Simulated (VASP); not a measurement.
**In4Cu4Se5S3: single point with PBEsol**

Crystal: In4Cu4Se5S3.

```
Cu In S Se
1.0
     5.65629   -0.00009    0.00001
    -0.00009    5.65629    0.00001
     0.00002    0.00002   11.38589
Cu In S Se
4 4 3 5
Cartesian
  0.0800 0.1507 0.0086
  0.0200 2.7862 2.8523
  2.7686 0.0269 8.5520
  2.7983 2.8503 5.6445
  0.0053 5.6280 5.6199
  2.9081 5.5958 2.8726
  2.9985 2.8810 11.3505
  5.6358 2.8584 8.5512
  1.0836 1.4833 1.5237
  1.5749 1.3280 7.1222
  4.2827 1.2372 10.0649
  4.4141 4.0718 1.4687
  4.2472 1.7508 4.3962
  1.4244 3.9030 4.3066
  4.0014 4.1581 7.0275
  1.4592 4.5042 9.8969
```

```
Program                : VASP 6.6.1
Task                   : single point
Functional             : PBEsol
Potentials or basis    : VASP PAW PBE potentials, release 64 (Cu, In_d, S, Se)
Cutoff                 : 600 eV
k mesh                 : 1 × 1 × 1, shifted
Occupations            : fermi-dirac, width 0.05 eV
Spin                   : no spin polarisation
Dipole correction      : no
Charge                 : 2
Further INCAR settings : ALGO = Normal; EDIFF = 1e-06; NBANDS = 86; ISYM = 0; NELECT = 142.0
```

| Item | Value |
| --- | --- |
| Largest force | 2.508 eV/Å |

Forces in eV/Å, atoms in the order of the input:
```
Cu  -0.046  0.060  0.532
Cu   0.090 -0.237  0.506
Cu   0.748  0.747 -0.427
Cu  -0.573 -0.890  1.748
In   0.294  0.249  1.149
In  -0.856  0.849  0.466
In  -2.155 -1.185 -0.311
In   0.217 -0.889  0.306
S    1.571 -1.239 -1.097
S   -0.074  0.665 -0.359
S   -0.283 -0.311 -1.199
Se   1.249  2.175  0.025
Se   0.787 -1.201 -1.454
Se  -0.991  1.116 -1.268
Se   0.170  0.601  0.601
Se  -0.148 -0.509  0.783
```

Levels at points of the mesh, in eV from the Fermi level:
```
           k point  band 69  band 70  band 71  band 72  band 73  band 74
(0.25, 0.25, 0.25)    -0.31    -0.21    -0.14     0.10     1.62     1.80
```

It took 4.7 min on 1 thread of Intel Xeon 8481C, with other jobs on the host, peak memory 0.56 GiB.

Caveat: the k points lie up to 0.56 Å⁻¹ apart; the cell carries a net charge on a neutralising background, which shifts energy and pressure; the cell is charged against a uniform background, so pressure and absolute levels hang on convention; the PAW data sets were made with another functional, which shifts forces and pressure a little; spin-orbit coupling is left out, which moves the levels of the heavy elements.
